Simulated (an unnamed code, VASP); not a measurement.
**Ga4S in VASP and in the unnamed code**

INCAR

```
PREC     = Accurate       # precision mode
ENCUT    = 600            # plane-wave cutoff, eV
EDIFF    = 1E-7           # SCF threshold, eV
ISMEAR   = 0              # smearing method
SIGMA    = 0.1            # smearing width, eV
LREAL    = F              # projectors in reciprocal space
LASPH    = T              # aspherical terms in the spheres
NELM     = 60             # most SCF steps
ALGO     = Normal         # electronic algorithm
ISIF     = 3              # what is computed and relaxed
LWAVE    = F              # write WAVECAR
LCHARG   = F              # write CHGCAR
GGA      = PE             # functional
IBRION   = 2              # ionic algorithm
NSW      = 90             # ionic steps
EDIFFG   = -0.04          # ionic threshold
```

File KPOINTS:

```
Automatic mesh
0
Gamma
  4 4 4
```

The input POSCAR:

```
Ga4S
1.0
    4.6404180500      0.0000000000      0.0000000000
    0.0000000000      4.6404180500      0.0000000000
    0.0000000000      0.0000000000      4.6404180500
Ga S
4 1
Direct
    0.0000000000      0.0000000000      0.0000000000
    0.5000000000      0.5000000000      0.0000000000
    0.5000000000      0.0000000000      0.5000000000
    0.0000000000      0.5000000000      0.5000000000
    0.5000000000      0.5000000000      0.5000000000
```

Input for the unnamed code:

```yaml
crystal:
  lattice:
    - [4.64041805, 0.0, 0.0]
    - [0.0, 4.64041805, 0.0]
    - [0.0, 0.0, 4.64041805]
  atoms:
    - { symbol: Ga, position: [0.0, 0.0, 0.0] }
    - { symbol: Ga, position: [0.5, 0.5, 0.0] }
    - { symbol: Ga, position: [0.5, 0.0, 0.5] }
    - { symbol: Ga, position: [0.0, 0.5, 0.5] }
    - { symbol: S, position: [0.5, 0.5, 0.5] }
basis:
  ecutwfc: 420
kpoints:
  mp_grid: { grid: [4, 4, 4] }
hamiltonian:
  xc: pbe
scf:
  occupations: { method: gaussian, width: 0.1 }
  lower_state_search: "off"
output:
  forces: true
  stress: true
  eigenvalues: true
relax:
  adjacent_minimum: "off"
  f_tol: 0.04
  max_steps: 70
  cell: { stress_tol: 0.4 }
```

Change from the starting cell: species swapped into the Mn4N type (Pm-3m, No. 221).

Alike in both runs: task relaxation of cell and atoms; functional PBE; k mesh 4 × 4 × 4; occupations gaussian, width 0.1 eV; no spin polarisation.

|  | VASP | unnamed code |
| --- | --- | --- |
| version | VASP 6.6.1 | unnamed code |
| potentials or method | VASP PAW PBE potentials, release 64 (Ga_d, S), cutoff 600 eV | scalar-relativistic, plane waves, PAW |
| valence electrons in the cell | 58 | 58 |

|  | VASP | unnamed code | unnamed code less VASP |
| --- | --- | --- | --- |
| gap on the k mesh at the Fermi level, each at its own relaxed structure (eV) | none | none | - |
| relaxed volume (Å³/atom) | 23.50 | 23.40 | -0.100 |
| relaxed cell length with the largest relative difference (Å) | 4.898 | 4.891 | -0.0070 |

A gap of «none» marks a metal or a gap that the smearing closes.

Noted on VASP's run: the volume moved by over 15 %.

Time and hardware:

|  | VASP | unnamed code |
| --- | --- | --- |
| wall time | not given | 15 s |
| run on | 1 core | 1 thread |
| processor | Intel Xeon 6975P-C (Granite Rapids) | Intel Xeon Platinum 8259CL (Skylake/Cascade Lake) |
| launch command | `mpirun -np 1 vasp_std > vasp.out` | `dft run input.yaml --threads 1 --pin off --max-ram 2048MiB --backend cpu --events-out ev --progress --plain --runs-dir out` |

Each run was timed once on a shared host, so it is rough. The unnamed code's time covers its whole relaxation, of 5 steps. The unnamed code was a development build. These times show the scale of the cost.
